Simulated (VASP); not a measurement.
A run of VASP 6.6.1 is set up as follows.

The input INCAR:

```
PREC     = Accurate       # precision mode
ENCUT    = 520            # plane-wave cutoff, eV
EDIFF    = 1E-7           # SCF threshold, eV
ISMEAR   = -1             # smearing method
SIGMA    = 0.1            # smearing width, eV
LREAL    = F              # projectors in reciprocal space
LASPH    = T              # aspherical terms in the spheres
NELM     = 150            # most SCF steps
ALGO     = Normal         # electronic algorithm
ISIF     = 2              # what is computed and relaxed
LWAVE    = F              # write WAVECAR
LCHARG   = F              # write CHGCAR
ISPIN    = 2              # spin polarisation
MAGMOM   = 4 -4           # initial moments
LORBIT   = 11             # projections on sites
LMAXMIX  = 4              # l up to which the mixer works
GGA      = PE             # functional
NBANDS   = 19             # bands
ISYM     = 0
```

KPOINTS

```
regular mesh
0
Gamma
  14 8 12
```

File POSCAR:

```
Fe
1.0
    0.0000000000     -1.7905000000     -1.7905000000
   -3.5810000000     -1.7905000000     -1.7905000000
    0.0000000000      1.7905000000     -1.7905000000
Fe
2
Direct
    0.0000000000      0.0000000000      0.0000000000
    0.0000000000      0.5000000000      0.5000000000
```

Potentials or basis: VASP PAW PBE potentials, release 64 (Fe).

Run with:

```sh
$ cat potpaw_PBE.64/Fe/POTCAR > POTCAR
$ mpirun -np 1 vasp_std > vasp.out
```

Question: Estimate the site moments.

Answer: Fe +1.70, -1.70 μB.

Question: What does it give for the net moment?

Answer: 0.00 μB per cell.

Stress tensor (GPa, compression positive):
```
 -2.14   0.00   0.00
  0.00 -16.22   0.06
  0.00   0.06 -16.22
```

Caveat: the stress differs along the axes, from -16 to -2 GPa; the antiferromagnetic order is the one typed at the start, and another may lie lower.

Cost: the PBE single point behind this (2 atoms in its input) took 9.4 min of wall time on one MPI rank of Intel Xeon 8259CL. The host was shared, so the time is rough.
